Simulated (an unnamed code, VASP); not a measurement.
## P in VASP and in the unnamed code

```
P
1.0
     2.44446    0.00000    0.00000
     0.00000    2.44446    0.00000
     0.00000    0.00000    2.44446
P
1
Direct
  0.00000 0.00000 0.00000
```

Alike in both runs: functional PBE; k mesh 22 × 22 × 22; occupations gaussian, width 0.1 eV; no spin polarisation.

The unnamed code relaxed the structure, and its values are those at the end. VASP's run is a single point on that final structure, the one shown.

```csv
,VASP,unnamed code
version,VASP 6.6.1,unnamed code
potentials or method,"VASP PAW PBE potentials, release 64 (P)","scalar-relativistic, plane waves, PAW"
plane-wave cutoff (eV),520,420
valence electrons in the cell,5,5
```

VASP gave:

```
gap on the k mesh at the Fermi level (eV) : none
pressure (GPa)                            : -0.3
```

Q: Estimate the unnamed code's values.

A: gap on the k mesh at the Fermi level (eV): none; pressure (GPa): 0.0.

A gap of «none» marks a metal or a gap that the smearing closes.

Run times:

|  | VASP | unnamed code |
| --- | --- | --- |
| wall time | not given | 24 s |
| run on | 1 core | 1 thread |
| processor | AMD EPYC 9755 | Arm Neoverse N1 |
| launch command | `mpirun -np 1 vasp_std > vasp.out` | `dft run input.yaml --threads 1 --pin off --max-ram 2560MiB --backend cpu --events-out ev --progress --plain --runs-dir out` |

Each run was timed once on a shared host, so it is rough. The unnamed code's time covers its whole relaxation, of 4 steps. The unnamed code was a development build. These times show the scale of the cost.
